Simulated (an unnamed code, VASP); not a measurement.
# Be2Cd in VASP and in the unnamed code

```
Be Cd
1.0
     4.91189    0.00000    0.00000
     0.00000    5.06145    0.00000
     0.00000    0.00000    3.30608
Be Cd
4 2
Direct
  0.22500 0.82500 0.50000
  0.72500 0.67500 0.00000
  0.77500 0.17500 0.50000
  0.27500 0.32500 0.00000
  0.50000 0.50000 0.50000
  0.00000 0.00000 0.00000
```

Alike in both runs: task relaxation of cell and atoms; functional PBE; k mesh 4 × 4 × 6; occupations gaussian, width 0.1 eV; no spin polarisation.

|  | VASP | unnamed code |
| --- | --- | --- |
| version | VASP 6.6.1 | unnamed code |
| potentials or method | VASP PAW PBE potentials, release 64 (Be, Cd_sv_GW) | scalar-relativistic, plane waves, PAW |
| plane-wave cutoff (eV) | 630 | 420 |
| valence electrons in the cell | 48 | 48 |

```csv
,VASP,unnamed code,unnamed code less VASP
"gap on the k mesh at the Fermi level, each at its own relaxed structure (eV)",none,none,-
relaxed volume (Å³/atom),13.09,13.58,+0.492
relaxed length of the cell vector where the two differ most in proportion (Å),4.009,2.860,-1.1492
```

A gap of «none» marks a metal or a gap that the smearing closes. One of these differences is far larger than is usual between the two programs; its cause wasn't traced.

Cost of the runs:

- unnamed code: 128 s of wall time on 1 thread of an Intel Xeon at 2.6 GHz (Ice Lake), started by `dft run input.yaml --threads 1 --pin off --max-ram 2560MiB --backend cpu --events-out ev --progress --plain --runs-dir out`.

Each run was timed once on a shared host, so it is rough. The unnamed code's time covers its whole relaxation, of 35 steps. The unnamed code was a development build. These times show the scale of the cost.
